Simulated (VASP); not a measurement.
Write the native input for VASP 6.6.1 that does the following.

```
Task                   : single point
Functional             : PBE
Dispersion             : D3(BJ)
Potentials or basis    : VASP PAW PBE potentials, release 64 (In_d, Sb)
Cutoff                 : 520 eV
k mesh                 : 10 × 10 × 10
Occupations            : gaussian, width 0.15 eV
Spin                   : no spin polarisation
Dipole correction      : no
Further INCAR settings : ALGO = Normal; EDIFF = 1e-06; NBANDS = 22
```

The structure of InSb3 lies in POSCAR:

```
InSb3
1.0
    5.1119780680      0.0000000000      0.0000000000
    0.0000000000      5.1119780680      0.0000000000
    0.0000000000      0.0000000000      4.3546479838
In Sb
1 3
Direct
    0.0000000000      0.0000000000      0.0000000000
    0.5000000000      0.0000000000      0.5000000000
    0.0000000000      0.5000000000      0.5000000000
    0.5000000000      0.5000000000      0.0000000000
```

This cell differs from its parent crystal: strain +0.080 along x and y, -0.080 along z.

One way to write it, as run:

INCAR

```
PREC = Accurate
ENCUT = 520
EDIFF = 1E-6
ISMEAR = 0
SIGMA = 0.15
LREAL = F
LASPH = T
NELM = 80
ALGO = Normal
ISIF = 2
LWAVE = F
LCHARG = F
GGA = PE
IVDW = 12
NBANDS = 22
```

KPOINTS

```
Automatic mesh
0
Gamma
  10 10 10
```

Potentials or basis: VASP PAW PBE potentials, release 64 (In_d, Sb).

Command:

```console
$ cat potpaw_PBE.64/In_d/POTCAR potpaw_PBE.64/Sb/POTCAR > POTCAR
$ mpirun -np 1 vasp_std > vasp.out
```

It gave:

```yaml
Pressure: -3.8 GPa
Band_gap_on_the_k_mesh: zero (bands 14 and 15 overlap by 3.62 eV)
Dispersion_energy_per_atom: -0.446 eV
```

Caveat: the cell differs from its parent crystal (strain +0.080 along x and y, -0.080 along z); the cell stands under tension; spin-orbit coupling is left out, which moves the levels of the heavy elements.

Wall time 81 s on 1 thread of Intel(R) Xeon(R) 6975P-C (Granite Rapids), with other jobs on the host, peak memory 0.43 GiB.
